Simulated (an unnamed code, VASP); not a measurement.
## One calculation of Si16C, two programs

```
Si C
1.0
     0.00000    5.43000    5.43000
     5.43000    0.00000    5.43000
     5.43000    5.43000    0.00000
Si C
16 1
Direct
  0.03886 0.99308 0.97484
  0.11000 0.14791 0.11224
  0.98563 0.01183 0.48565
  0.10636 0.14283 0.60711
  0.97199 0.52140 0.98537
  0.10970 0.62989 0.11257
  0.98598 0.51583 0.48603
  0.11155 0.63833 0.61143
  0.47766 0.04775 0.97733
  0.69175 0.06091 0.19248
  0.47409 0.99312 0.53952
  0.61223 0.14804 0.60971
  0.47723 0.49947 0.97694
  0.59768 0.65316 0.09729
  0.48547 0.52154 0.47162
  0.61253 0.63005 0.60944
  0.53033 0.22087 0.02989
```

Alike in both runs: functional PBE; dispersion D3(BJ); k mesh 2 × 2 × 2; occupations fermi-dirac, width 0.05 eV; collinear spin.

The unnamed code relaxed the structure, and its values are those at the end. VASP's run is a single point on that final structure, the one shown.

```csv
,VASP,unnamed code
version,VASP 6.6.1,unnamed code
potentials or method,"VASP PAW PBE potentials, release 64 (Si, C)","scalar-relativistic, plane waves, PAW"
plane-wave cutoff (eV),520,420
valence electrons in the cell,68,68
```

The unnamed code gave:

| Quantity | Value |
| --- | --- |
| rms of the force components (eV/Å) | 0.012 |
| net moment per atom (μB) | 0.00 |

Q: Which values does VASP return?

A: rms of the force components (eV/Å): 0.013; net moment per atom (μB): 0.00.

The unnamed code's warnings: dispersion switch in reach, seeded moment not kept.

The k mesh is coarse, so the values compare programs but aren't converged.

Run times:

|  | unnamed code | VASP |
| --- | --- | --- |
| wall time | 270 s | not given |
| run on | 1 thread | 1 core |
| processor | Arm Neoverse V2 | Intel Xeon 6975P-C (Granite Rapids) |
| launch command | `dft run input.yaml --threads 1 --pin off --max-ram 3072MiB --backend cpu --events-out ev --progress --plain --runs-dir out` | `mpirun -np 1 vasp_std > vasp.out` |

Each run was timed once on a host shared with other jobs, which can slow it. The unnamed code's time covers its whole relaxation, of 17 steps. The unnamed code was a development build.
